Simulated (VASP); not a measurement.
A run of VASP 6.6.1:

Contents of POSCAR:

```
Be3Pd
1.0
   -1.6463571555      1.6463571555      3.5714520144
    1.6463571555     -1.6463571555      3.5714520144
    1.6463571555      1.6463571555     -3.5714520144
Be Pd
3 1
Direct
    0.7500000000      0.2500000000      0.5000000000
    0.2500000000      0.7500000000      0.5000000000
    0.5000000000      0.5000000000      0.0000000000
    0.0000000000      0.0000000000      0.0000000000
```

The input INCAR.step1:

```
PREC = Accurate ; ENCUT = 520
ISMEAR = 1 ; SIGMA = 0.1
LREAL = False ; LASPH = True
NELM = 100 ; NBANDS = 16
GGA = PE ; ALGO = Normal
EDIFF = 1E-4 ; LWAVE = True
LCHARG = False
```

INCAR.step2

```
PREC = Accurate ; ENCUT = 520
EDIFF = 1E-7 ; ISMEAR = 1
SIGMA = 0.1 ; LREAL = False
LASPH = True ; NELM = 100
ALGO = Normal ; ISIF = 2
LWAVE = False ; LCHARG = False
METAGGA = R2SCAN ; LMIXTAU = True
NBANDS = 16 ; ISTART = 1
```

KPOINTS

```
Automatic mesh
0
Gamma
  10 10 10
```

Potentials or basis: VASP PAW PBE potentials, release 64 (Be, Pd).

Command:

```console
$ cat potpaw_PBE.64/Be/POTCAR potpaw_PBE.64/Pd/POTCAR > POTCAR
$ cp INCAR.step1 INCAR
$ mpirun -np 1 vasp_std > vasp.out
$ cp INCAR.step2 INCAR
$ mpirun -np 1 vasp_std > vasp.out
```

Hardware: 1 thread of Intel(R) Xeon(R) 6975P-C (Granite Rapids), with other jobs on the host.

Q: How long does it take, and how much memory?

A: It took 110 s on 1 thread of Intel(R) Xeon(R) 6975P-C (Granite Rapids), on a shared host, peak memory 0.22 GiB. Counts: k points 102.
